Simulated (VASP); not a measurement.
Runs of VASP 6.6.1 on As. The structure is that of space group Cmce (No. 64), or close to it. The cells are those of the table. 

```csv
cell,k mesh,gap on the mesh (eV),pressure (GPa),largest force (eV/Å)
"a = 5.764, b = 5.764, c = 4.280 Å, angles 90.0, 90.0, 141.9°, 4 atoms",10 × 10 × 9,none,-2.5,0.21
"a = 5.689, b = 5.689, c = 4.224 Å, angles 90.0, 90.0, 141.9°, 4 atoms",12 × 12 × 10,none,0.5,0.09
"a = 5.837, b = 5.837, c = 4.334 Å, angles 90.0, 90.0, 141.9°, 4 atoms",10 × 10 × 9,none,-4.9,0.47
"a = 5.908, b = 5.908, c = 4.387 Å, angles 90.0, 90.0, 141.9°, 4 atoms",10 × 10 × 9,none,(a),0.69
```

Alike in all rows: task single point; level LDA; potentials or basis VASP PAW LDA potentials, release 64 (As); no spin polarisation; cutoff (eV) 520; smearing fermi-dirac 0.1 eV.

Q: Fill in the values left out.

A: (a) -6.8.

Caveats: the cell stands under tension (at least some runs).

A k mesh can miss the band edges, and the runs leave out spin-orbit coupling on As.

A gap of «none» marks levels without a gap at the run's occupations.

Time and hardware: 4 timed runs behind this (LDA single point; inputs of 4 atoms) took 97 s to 3.6 min of wall time each, on one MPI rank of Intel Xeon 6975P-C (Granite Rapids). Launch command: `mpirun -np 1 vasp_std > vasp.out`. The hosts were shared, so the times are rough.
